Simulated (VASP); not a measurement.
## TiO2: relaxation of shape and atoms at fixed volume with PBE

The system is TiO2.

```
Ti O
1.0
    -1.91842    1.91842    4.89652
     1.91842   -1.91842    4.89652
     1.91842    1.91842   -4.89652
Ti O
2 4
Direct
  0.00000 0.00000 0.00000
  0.75000 0.25000 0.50000
  0.20649 0.20649 0.00000
  0.95649 0.45649 0.50000
  0.54351 0.04351 0.50000
  0.79351 0.79351 0.00000
```

```json
{
  "Program": "VASP 6.6.1",
  "Task": "relaxation of shape and atoms at fixed volume",
  "Functional": "PBE",
  "Potentials or basis": "VASP PAW PBE potentials, release 64 (Ti_sv, O)",
  "Cutoff": "600 eV",
  "k mesh": "10 × 10 × 10",
  "Occupations": "gaussian, width 0.02 eV",
  "Spin": "no spin polarisation",
  "Dipole correction": "no",
  "Further INCAR settings": "ALGO = Normal; EDIFF = 1e-07; IBRION = 2; EDIFFG = -0.01; NSW = 50; ISIF = 4"
}
```

```
Energy gained by relaxing    : 0.8 meV/atom
Ionic steps                  : 5
Pressure after relaxing      : -4.5 GPa
Largest force after relaxing : 0.009 eV/Å
Band gap on the k mesh       : 2.12 eV (least direct gap 2.37 eV)
```

Forces on the atoms (eV/Å):
```
Ti   0.000  0.000  0.000
Ti   0.000  0.000  0.000
O    0.000  0.000  0.009
O    0.000  0.000  0.009
O    0.000  0.000 -0.009
O    0.000  0.000 -0.009
```

Stress tensor (GPa, compression positive):
```
-4.44  0.00  0.00
 0.00 -4.44  0.00
 0.00  0.00 -4.52
```

Step by step:
```
step  energy change (eV)  largest force (eV/Å)  pressure (GPa)  volume (Å³)
   1              0.0000                0.1333           -5.28        72.08
   2             -0.0022                0.0418           -4.98        72.08
   3             -0.0023                0.0066           -4.87        72.08
   4             -0.0036                0.0024           -4.76        72.08
   5             -0.0047                0.0095           -4.47        72.08
```

Final structure:
```xyz
6
Lattice="-1.9093 1.9093 4.9435 1.9093 -1.9093 4.9435 1.9093 1.9093 -4.9435" Properties=species:S:1:pos:R:3 pbc="T T T"
Ti    0.0000    0.0000    0.0000
Ti    0.0000    1.9093    2.4718
O     0.0000    0.0000    2.0205
O     0.0000    1.9093    4.4923
O     0.0000    1.9093    0.4512
O     0.0000    0.0000    7.8666
```

Levels at points of the mesh, in eV from the valence-band top:
```csv
k point,band 22,band 23,band 24,band 25,band 26,band 27
"(0.00, 0.00, 0.00)",-0.78,-0.35,-0.35,2.12,2.72,3.96
"(0.50, 0.00, 0.00)",-0.83,-0.78,-0.62,3.14,3.37,3.39
"(0.50, 0.50, 0.00)",-1.85,-0.06,-0.06,3.09,3.09,3.55
"(0.50, 0.50, 0.50)",-1.18,-0.06,-0.06,2.41,2.41,3.64
```

It took 22 min on 1 thread of Intel(R) Xeon(R) Platinum 8488C (Sapphire Rapids), on a shared host, peak memory 0.47 GiB.

A k mesh can miss the band edges.
